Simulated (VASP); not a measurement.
Write the native input for VASP 6.6.1 that does the following.

```
Task                   : single point
Functional             : PBE
Potentials or basis    : VASP PAW PBE potentials, release 64 (Al, Co_sv)
Cutoff                 : 690 eV
k mesh                 : 6 × 6 × 4
Occupations            : gaussian, width 0.1 eV
Spin                   : collinear spin, ferromagnetic start
Starting moments       : [0.0, 0.0, 3.0, 3.0] μB
Dipole correction      : no
Further INCAR settings : ALGO = Normal; EDIFF = 1e-06; NBANDS = 32
```

The structure of AlCo lies in POSCAR:

```
AlCo
1.0
    2.8648744933      0.0000000000      0.0000000000
    0.0000000000      2.8648744933      0.0000000000
    0.0000000000      0.0000000000      5.6720570846
Al Co
2 2
Direct
    0.0000000000      0.0000000000      0.7499564314
    0.0000000000      0.0000000000      0.2500435686
    0.5000000000      0.5000000000      0.0000000000
    0.5000000000      0.5000000000      0.5000000000
```

One way to write it, as run:

INCAR

```
PREC = Accurate ; ENCUT = 690
EDIFF = 1E-6 ; ISMEAR = 0
SIGMA = 0.1 ; LREAL = F
LASPH = T ; NELM = 200
ALGO = Normal ; ISIF = 2
LWAVE = F ; LCHARG = F
ISPIN = 2 ; MAGMOM = 0 0 3 3
LORBIT = 11 ; LMAXMIX = 4
GGA = PE ; NBANDS = 32
GGA_COMPAT = F
```

KPOINTS

```
Automatic mesh
0
Gamma
  6 6 4
```

Potentials or basis: VASP PAW PBE potentials, release 64 (Al, Co_sv).

The run is started by

```bash
$ cat potpaw_PBE.64/Al/POTCAR potpaw_PBE.64/Co_sv/POTCAR > POTCAR
$ mpirun -np 1 vasp_std > vasp.out
```

Results of the run:

```yaml
Pressure: -0.9 GPa
Largest_force: 0.007 eV/Å
Net_moment: 0.12 μB per cell
Site_moments: Al -0.00; Co +0.08, +0.06 μB
Valence_electrons_inside_the_program's_atomic_spheres: Al 0.82; Co 15.19
```

Caveat: the k points lie up to 0.37 Å⁻¹ apart.

It took 3.3 min on 1 thread of AMD EPYC 7R43 64-Core Processor (Zen 3) (shared host), peak memory 0.25 GiB.
